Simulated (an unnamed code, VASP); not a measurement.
## In: VASP beside the unnamed code

```
In
1.0
    -3.00527    3.00527    3.08061
     3.00527   -3.00527    3.08061
     3.00527    3.00527   -3.08061
In
4
Cartesian
  1.4676 4.5079 0.7702
  1.5377 -1.5026 3.8508
  1.5026 1.5377 2.3105
  1.5026 1.4676 -0.7702
```

Alike in both runs: functional PBE; k mesh 4 × 4 × 4; occupations gaussian, width 0.1 eV; no spin polarisation.

The unnamed code relaxed the structure, and its values are those at the end. VASP's run is a single point on that final structure, the one shown.

|  | VASP | unnamed code |
| --- | --- | --- |
| version | VASP 6.6.1 | unnamed code |
| potentials or method | VASP PAW PBE potentials, release 64 (In_d) | scalar-relativistic, plane waves, PAW |
| plane-wave cutoff (eV) | 520 | 420 |
| valence electrons in the cell | 52 | 52 |

The unnamed code gave:

| Property | Result |
| --- | --- |
| gap on the k mesh at the Fermi level (eV) | none |
| pressure (GPa) | 0.1 |
| rms of the force components (eV/Å) | 0.015 |

**Question.** What did VASP give for the same quantities?

**Answer.** gap on the k mesh at the Fermi level (eV): none; pressure (GPa): 0.2; rms of the force components (eV/Å): 0.015.

A gap of «none» marks a metal or a gap that the smearing closes.

The k mesh is coarse, so the values compare programs but aren't converged.

How long it took:

- unnamed code: 31 s of wall time on 1 thread of an Arm Neoverse V1, started by `dft run input.yaml --threads 1 --pin off --max-ram 2560MiB --backend cpu --events-out ev --progress --plain --runs-dir out`.

Each run was timed once on a shared host, so it is rough. The unnamed code's time covers its whole relaxation, of 7 steps. The unnamed code was a development build.
